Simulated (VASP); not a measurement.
# Mg (P6_3/mmc) in VASP: notebook

The runs below take Mg through single point, with PBEsol+D3(BJ).

Program: VASP 6.6.1. These are calculated values, not measurements. Logs are shortened: lines on timing, memory, paths and dates and some standing lists are left out, and cuts for length are marked.

## (1) The cell of the first run

Symmetry: P6_3/mmc, No. 194, hexagonal system. Conventional cell: a = 2.926 Å, b = 2.926 Å, c = 4.726 Å, α = 90.00°, β = 90.00°, γ = 120.00°. Within 3.8 Å of Mg (site symmetry -6m2) lie 12 Mg at 2.91 to 2.93 Å.

## (2) Single point, PBEsol+D3(BJ)

Input file INCAR:

```
  PREC = Accurate
  ENCUT = 600
  EDIFF = 1E-6
  ISMEAR = 0
  SIGMA = 0.1
  LREAL = F
  LASPH = T
  NELM = 120
  ALGO = Normal
  ISIF = 2
  LWAVE = F
  LCHARG = T
  GGA = PS
  IVDW = 12
  LELF = T
  LVHAR = T
  NBANDS = 9
  GGA_COMPAT = F
```

Input file KPOINTS:

```
Automatic mesh
0
Gamma
  18 18 10
```

Input file POSCAR:

```
Mg
1.0
    2.9264067078      0.0000000000      0.0000000000
   -1.4632033539      2.5343425508      0.0000000000
    0.0000000000      0.0000000000      4.7263750929
Mg
2
Direct
    0.3333333333      0.6666666667      0.2500000000
    0.6666666667      0.3333333333      0.7500000000
```

Potentials or basis: VASP PAW PBE potentials, release 64 (Mg).

Run with:

```bash
> cat potpaw_PBE.64/Mg/POTCAR > POTCAR
> mpirun -np 1 vasp_std > vasp.out
```

OUTCAR:

```text
PREC = Accurate
   ENCUT = 600
   EDIFF = 1E-6
   ISMEAR = 0
   LREAL = F
   LASPH = T
   NELM = 120
   ISIF = 2
   GGA = PS
   IVDW = 12
 IVDW          = 12

 ion  position               nearest neighbor table
   1  0.333  0.667  0.250-   2 2.91   2 2.91   2 2.91   2 2.91   2 2.91   2 2.91
   2  0.667  0.333  0.750-   1 2.91   1 2.91   1 2.91   1 2.91   1 2.91   1 2.91

  LATTYP: Found a hexagonal cell.
 ALAT       =     2.9264067078
 C/A-ratio  =     1.6150780000

  Lattice vectors:

 A1 = (   2.9264067078,   0.0000000000,   0.0000000000)
 A2 = (  -1.4632033539,   2.5343425508,   0.0000000000)
 A3 = (   0.0000000000,   0.0000000000,   4.7263750929)

Analysis of symmetry for initial positions (statically):
=====================================================================
 Subroutine PRICEL returns:
 Original cell was already a primitive cell.

 Routine SETGRP: Setting up the symmetry group for a
 hexagonal supercell.

 Subroutine GETGRP returns: Found 24 space group operations
 (whereof 12 operations were pure point group operations)
 out of a pool of 24 trial point group operations.

The static configuration has the point symmetry D_3d.
 The point group associated with its full space group is D_6h.

Analysis of symmetry for dynamics (positions and initial velocities):
=====================================================================
 Subroutine PRICEL returns:
 Original cell was already a primitive cell.

 Routine SETGRP: Setting up the symmetry group for a
 hexagonal supercell.

 Subroutine GETGRP returns: Found 24 space group operations
 (whereof 12 operations were pure point group operations)
 out of a pool of 24 trial point group operations.

The dynamic configuration has the point symmetry D_3d.
 The point group associated with its full space group is D_6h.

 Subroutine INISYM returns: Found 24 space group operations
 (whereof 12 operations are pure point group operations),
 and found     1 'primitive' translations

----------------------------------------------------------------------------------------

                                     Primitive cell

  volume of cell :      35.0532

  direct lattice vectors                    reciprocal lattice vectors
     2.926406708  0.000000000  0.000000000     0.341716002  0.197289826  0.000000000
    -1.463203354  2.534342551  0.000000000     0.000000000  0.394579651  0.000000000
     0.000000000  0.000000000  4.726375093     0.000000000  0.000000000  0.211578637

  length of vectors
     2.926406708  2.926406708  4.726375093     0.394579651  0.394579651  0.211578637

  position of ions in fractional coordinates (direct lattice)
     0.333333333  0.666666667  0.250000000
     0.666666667  0.333333333  0.750000000

  ion indices of the primitive-cell ions
   primitive index   ion index
                 1           1
                 2           2

----------------------------------------------------------------------------------------

 KPOINTS: Automatic mesh

Automatic generation of k-mesh.
 Grid dimensions read from file:
 generate k-points for:   18   18   10

 Generating k-lattice:

  Cartesian coordinates                     Fractional coordinates (reciprocal lattice)
     0.018984222  0.010960546  0.000000000     0.055555556  0.000000000  0.000000000
     0.000000000  0.021921092  0.000000000     0.000000000  0.055555556  0.000000000
     0.000000000  0.000000000  0.021157864     0.000000000  0.000000000  0.100000000

  Length of vectors
     0.021921092  0.021921092  0.021157864

  Shift w.r.t. Gamma in fractional coordinates (k-lattice)
     0.000000000  0.000000000  0.000000000

 Subroutine IBZKPT returns following result:
 ===========================================

 Found    222 irreducible k-points:

 Following reciprocal coordinates:
            Coordinates               Weight
  0.000000  0.000000  0.000000      1.000000
  0.055556  0.000000  0.000000      6.000000
  0.111111  0.000000  0.000000      6.000000
  0.166667  0.000000  0.000000      6.000000
  0.222222  0.000000  0.000000      6.000000
  0.277778  0.000000  0.000000      6.000000
[... 16 lines left out ...]
  0.333333  0.111111  0.000000     12.000000
  0.388889  0.111111  0.000000     12.000000
 [... further k-points ...]
   k-points           NKPTS =    222   k-points in BZ     NKDIM =    222   number of bands    NBANDS=      9
   number of dos      NEDOS =    301   number of ions     NIONS =      2
   total plane-waves  NPLWV =  23040
   dimension x,y,z NGX =    24 NGY =   24 NGZ =   40
   dimension x,y,z NGXF=    48 NGYF=   48 NGZF=   80
   ions per type =               2
   NGX,Y,Z   is equivalent  to a cutoff of  13.63, 13.63, 14.07 a.u.
   NGXF,Y,Z  is equivalent  to a cutoff of  27.27, 27.27, 28.14 a.u.
 SYSTEM =  unknown system
   PREC   = accura    normal or accurate (medium, high low for compatibility)
   ISTART =      0    job   : 0-new  1-cont  2-samecut
   ICHARG =      2    charge: 1-file 2-atom 10-const
   ISPIN  =      1    spin polarized calculation?
   LNONCOLLINEAR =      F non collinear calculations
   LSORBIT =      F    spin-orbit coupling
   LASPH  =      T    aspherical Exc in radial PAW
   ENCUT  =  600.0 eV  44.10 Ry    6.64 a.u.   5.84  5.84  9.44*2*pi/ulx,y,z
   NELM   =    120;   NELMIN=  2; NELMDL= -5     # of ELM steps
   EDIFF  = 0.1E-05   stopping-criterion for ELM
   LREAL  =      F    real-space projection
   EDIFFG = 0.1E-04   stopping-criterion for IOM
   NSW    =      0    number of steps for IOM
   IBRION =     -1    ionic relax: 0-MD 1-quasi-New 2-CG
   NFREE  =      0    steps in history (QN), initial steepest desc. (CG)
   ISIF   =      2    stress and relaxation
   ISYM   =      2    0-nonsym 1-usesym 2-fastsym
   POTIM  = 0.5000    time-step for ionic-motion
   TEBEG  =    0.0;   TEEND  =   0.0 temperature during run
   PSTRESS=    0.0 pullay stress
   NELECT =       4.0000    total number of electrons
   NUPDOWN=      -1.0000    fix difference up-down
   EMIN   =  10.00;   EMAX   =-10.00  energy-range for DOS
   EFERMI =   0.00;   METHOD = LEGACY
   ISMEAR =     0;   SIGMA  =   0.10  broadening in eV -4-tet -1-fermi 0-gaus
   EFERMI_NEDOS =   21; number of points for ismear=-14 and -15
   IALGO  =     38    algorithm
   IMIX   =      4    mixing-type and parameters
     AMIX     =   0.40;   BMIX     =  1.00
     AMIX_MAG =   1.60;   BMIX_MAG =  1.00
  volume/ion in A,a.u.               =      17.53       118.28
  Fermi-wavevector in a.u.,A,eV,Ry     =   0.794058  1.500552  8.578851  0.630528
  Thomas-Fermi vector in A             =   1.900115
   LORBIT       =      0    0 simple, 1 ext, 2 COOP (PROOUT), +10 PAW based schemes
   GGA     = PS    functional components
   LHFCALC =     F    Hartree Fock is set to
   AEXX    =    0.0000 exact exchange contribution
   IVDW    =    12    specifies the selected vdW correction
   LEPSILON=     F    determine dielectric tensor
   LRPA    =     F    only Hartree local field effects (RPA)
 non-spin polarized calculation
 Gauss-broadening in eV      SIGMA  =   0.10
  energy-cutoff  :      600.00
  volume of cell :       35.05
 maximum number of plane-waves:      1189
 NGX is ok and might be reduce to    24

 number of electron       4.0000000 magnetization

 Free energy of the ion-electron system (eV)
  ---------------------------------------------------
  ext. energy  EPLUGINS =         0.00000000
  ---------------------------------------------------
  free energy    TOTEN  =        -3.06102240 eV

  energy without entropy =       -3.05813368  energy(sigma->0) =       -3.05957804

 E-fermi :   4.1564     XC(G=0):  -9.4265

 val. band max:        4.1555283976   @ k =   0.3333   0.1111   0.1000
 cond. band min:       4.1732845654   @ k =   0.1111   0.0000   0.1000
 fundamental gap:      0.0177561678
 Fermi energy:         4.1563937987

 k-point     1 :       0.0000    0.0000    0.0000
  band No.  band energies     occupation
      1      -4.0153      2.00000
      2       2.0581      2.00000
      3       2.9794      2.00000
      4      16.6602      0.00000
      5      16.6602      0.00000
      6      17.3628      0.00000
      7      17.3628      0.00000
      8      17.6655      0.00000
      9      20.2054      0.00000

 k-point     2 :       0.0556    0.0000    0.0000
  band No.  band energies     occupation
      1      -3.9427      2.00000
      2       2.1218      2.00000
      3       3.0480      2.00000
      4      15.1993      0.00000
      5      16.0239      0.00000
      6      16.8953      0.00000
      7      18.0670      0.00000
      8      18.4934      0.00000
      9      20.4154      0.00000

 k-point     3 :       0.1111    0.0000    0.0000
  band No.  band energies     occupation
      1      -3.7252      2.00000
      2       2.3129      2.00000
      3       3.2518      2.00000
      4      13.2594      0.00000
      5      15.2248      0.00000
      6      15.8954      0.00000
      7      18.5619      0.00000
      8      18.9260      0.00000
      9      19.0100      0.00000

 k-point     4 :       0.1667    0.0000    0.0000
  band No.  band energies     occupation
      1      -3.3641      2.00000
      2       2.6319      2.00000
      3       3.5841      2.00000
      4      11.3508      0.00000
      5      14.5126      0.00000
      6      14.8210      0.00000
      7      16.6344      0.00000
      8      18.6059      0.00000
      9      19.3271      0.00000
[... 205 lines left out ...]
 k-point    22 :       0.2778    0.1111    0.0000
  band No.  band energies     occupation
      1      -1.2356      2.00000
      2       4.5562      0.00000
      3       5.0086      0.00000
      4       6.7931      0.00000
      5       9.8068      0.00000
      6      11.5770      0.00000
      7      13.4984      0.00000
      8      15.1062      0.00000
      9      17.1072      0.00000

 k-point    23 :       0.3333    0.1111    0.0000
  band No.  band energies     occupation
      1      -0.3338      2.00000
      2       4.3019      0.03963
      3       5.3950      0.00000
      4       6.7536      0.00000
      5       9.3296      0.00000
      6      10.0772      0.00000
      7      12.4576      0.00000
      8      14.7676      0.00000
      9      16.8691      0.00000

 k-point    24 :       0.3889    0.1111    0.0000
  band No.  band energies     occupation
      1       0.6886      2.00000
      2       3.0719      2.00000
      3       6.3661      0.00000
      4       7.3602      0.00000
      5       8.7074      0.00000
      6       8.8587      0.00000
      7      11.7071      0.00000
      8      14.5653      0.00000
      9      16.7192      0.00000

 [... further k-points ...]

------------------------ aborting loop because EDIFF is reached ----------------------------------------

 Edisp (eV)   -0.69202

 E8    (eV) :    -0.4598

  FORCE on cell =-STRESS in cart. coord.  units (eV):
  Direction    XX          YY          ZZ          XY          YZ          ZX
  --------------------------------------------------------------------------------------
  -------------------------------------------------------------------------------------
  Total       2.66632     2.66632     2.66435     0.00000     0.00000    -0.00000
  in kB     121.86955   121.86955   121.77926     0.00000     0.00000    -0.00000
  external pressure =      121.84 kB  Pullay stress =        0.00 kB

 VOLUME and BASIS-vectors are now :
 -----------------------------------------------------------------------------
  energy-cutoff  :      600.00
  volume of cell :       35.05
      direct lattice vectors                 reciprocal lattice vectors
     2.926406708  0.000000000  0.000000000     0.341716002  0.197289826  0.000000000
    -1.463203354  2.534342551  0.000000000     0.000000000  0.394579651  0.000000000
     0.000000000  0.000000000  4.726375093     0.000000000  0.000000000  0.211578637

 POSITION                                       TOTAL-FORCE (eV/Angst)
 -----------------------------------------------------------------------------------
     -0.00000      1.68956      1.18159        -0.000000     -0.000000      0.000000
      1.46320      0.84478      3.54478         0.000000      0.000000      0.000000
 -----------------------------------------------------------------------------------
    total drift:                                0.000000     -0.000000      0.000000

  FREE ENERGIE OF THE ION-ELECTRON SYSTEM (eV)
  ---------------------------------------------------
  free  energy   TOTEN  =        -3.7530442327 eV

  energy  without entropy=       -3.7501555164  energy(sigma->0) =       -3.75159987
```

Wall time 56 s (1 thread of Intel Xeon 8481C, shared host); peak memory 0.23 GiB.

Results:

```
Free energy                : -3.7530 eV
Pressure                   : 12.2 GPa
Band gap on the k mesh     : zero (bands 2 and 3 overlap by 2.16 eV)
Dispersion energy per atom : -0.346 eV
```

Levels at points of the mesh, in eV from the Fermi level:
```csv
k point,band 1,band 2,band 3,band 4,band 5,band 6,band 7
"(0.00, 0.00, 0.00)",-8.17,-2.10,-1.18,12.50,12.50,13.21,13.21
"(0.50, 0.00, 0.00)",-2.65,-2.39,3.11,3.12,4.18,4.36,8.37
"(0.00, 0.00, 0.50)",-6.50,-6.50,5.98,5.98,13.28,13.28,13.28
"(0.50, 0.00, 0.50)",-1.40,-1.40,-0.38,-0.38,8.96,8.96,9.66
```

Caveat: the cell stands under pressure; the PAW data sets were made with another functional, which shifts forces and pressure a little.

## (3) Single point, PBEsol+D3(BJ)

This run uses another cell than the first one, of 10.93 Å³/atom.

Input file INCAR:

```
PREC = Accurate
ENCUT = 600
EDIFF = 1E-6
ISMEAR = 0
SIGMA = 0.1
LREAL = False
LASPH = True
NELM = 120
ALGO = Normal
ISIF = 2
LWAVE = False
LCHARG = False
GGA = PS
IVDW = 12
NBANDS = 9
GGA_COMPAT = False
```

Input file KPOINTS:

```
regular mesh
0
Gamma
  18 18 10
```

Input file POSCAR:

```
Mg
1.0
    2.4979064354      0.0000000000      0.0000000000
   -1.2489532177      2.1632504293      0.0000000000
    0.0000000000      0.0000000000      4.0468877546
Mg
2
Direct
    0.3333333333      0.6666666667      0.2500000000
    0.6666666667      0.3333333333      0.7500000000
```

Potentials or basis: VASP PAW PBE potentials, release 64 (Mg).

Run with:

```bash
> cat potpaw_PBE.64/Mg/POTCAR > POTCAR
> mpirun -np 1 vasp_std > vasp.out
```

OUTCAR:

```text
PREC = Accurate
   ENCUT = 600
   EDIFF = 1E-6
   ISMEAR = 0
   LREAL = False
   LASPH = True
   NELM = 120
   ISIF = 2
   GGA = PS
   IVDW = 12
 IVDW          = 12

 ion  position               nearest neighbor table
   1  0.333  0.667  0.250-   2 2.48   2 2.48   2 2.48   2 2.48   2 2.48   2 2.48   2 3.52   2 3.52
                             2 3.52   2 3.52   2 3.52   2 3.52
   2  0.667  0.333  0.750-   1 2.48   1 2.48   1 2.48   1 2.48   1 2.48   1 2.48   1 3.52   1 3.52
                             1 3.52   1 3.52   1 3.52   1 3.52

  LATTYP: Found a hexagonal cell.
 ALAT       =     2.4979064354
 C/A-ratio  =     1.6201118253

  Lattice vectors:

 A1 = (   2.4979064354,   0.0000000000,   0.0000000000)
 A2 = (  -1.2489532177,   2.1632504293,   0.0000000000)
 A3 = (   0.0000000000,   0.0000000000,   4.0468877546)

Analysis of symmetry for initial positions (statically):
=====================================================================
 Subroutine PRICEL returns:
 Original cell was already a primitive cell.

 Routine SETGRP: Setting up the symmetry group for a
 hexagonal supercell.

 Subroutine GETGRP returns: Found 24 space group operations
 (whereof 12 operations were pure point group operations)
 out of a pool of 24 trial point group operations.
[... 176 lines left out ...]
      2       5.1058      2.00000
      3       6.6945      2.00000
      4      23.7084      0.00000
      5      23.7084      0.00000
      6      24.7833      0.00000
      7      25.6477      0.00000
      8      25.6477      0.00000
      9      29.2490      0.00000
[... 265 lines left out ...]
 k-point    24 :       0.3889    0.1111    0.0000
  band No.  band energies     occupation
      1       3.5112      2.00000
      2       6.6204      2.00000
      3      10.3030      0.00000
      4      11.8652      0.00000
      5      13.4971      0.00000
      6      14.4991      0.00000
      7      19.7992      0.00000
      8      20.9176      0.00000
      9      26.1963      0.00000

 [... further k-points ...]

------------------------ aborting loop because EDIFF is reached ----------------------------------------

 Edisp (eV)   -1.11629

 E8    (eV) :    -0.7416

  FORCE on cell =-STRESS in cart. coord.  units (eV):
  Direction    XX          YY          ZZ          XY          YZ          ZX
  --------------------------------------------------------------------------------------
  -------------------------------------------------------------------------------------
  Total      14.07354    14.07354    14.08020     0.00000     0.00000     0.00000
  in kB    1031.12121  1031.12121  1031.60930     0.00000     0.00000     0.00000
  external pressure =     1031.28 kB  Pullay stress =        0.00 kB

 VOLUME and BASIS-vectors are now :
 -----------------------------------------------------------------------------
  energy-cutoff  :      600.00
  volume of cell :       21.87
      direct lattice vectors                 reciprocal lattice vectors
     2.497906435  0.000000000  0.000000000     0.400335251  0.231133665  0.000000000
    -1.248953218  2.163250429  0.000000000     0.000000000  0.462267330  0.000000000
     0.000000000  0.000000000  4.046887755     0.000000000  0.000000000  0.247103468

 POSITION                                       TOTAL-FORCE (eV/Angst)
 -----------------------------------------------------------------------------------
     -0.00000      1.44217      1.01172        -0.000000      0.000000      0.000000
      1.24895      0.72108      3.03517         0.000000     -0.000000      0.000000
 -----------------------------------------------------------------------------------
    total drift:                                0.000000     -0.000000      0.000000

  FREE ENERGIE OF THE ION-ELECTRON SYSTEM (eV)
  ---------------------------------------------------
  free  energy   TOTEN  =        -0.1315356672 eV

  energy  without entropy=       -0.1291200732  energy(sigma->0) =       -0.13032787
```

stdout:

```text
POSCAR found type information on POSCAR Mg
 POSCAR found :  1 types and       2 ions
 scaLAPACK will be used
 -----------------------------------------------------------------------------
|                                                                             |
|                                                                             |
|     You enforced a specific xc type in the INCAR file but a different       |
|     I HOPE YOU KNOW WHAT YOU ARE DOING!                                     |
|                                                                             |
 -----------------------------------------------------------------------------

 LDA part: xc-table for (Slater+PW92), standard interpolation
 POSCAR, INCAR and KPOINTS ok, starting setup
 FFT: planning ... GRIDC
 FFT: planning ... GRID_SOFT
 FFT: planning ... GRID
 WAVECAR not read
 entering main loop
```

Wall time 41 s (1 thread of Intel Xeon 8481C, shared host); peak memory 0.19 GiB.

Results:

```yaml
Free_energy: -0.1315 eV
Pressure: 103.1 GPa
Band_gap_on_the_k_mesh: zero (bands 2 and 3 overlap by 2.22 eV)
Dispersion_energy_per_atom: -0.558 eV
```

Caveat: the cell stands under pressure; the PAW data sets were made with another functional, which shifts forces and pressure a little.

The gap in the log of VASP goes by the Fermi energy; the results here count the filled bands.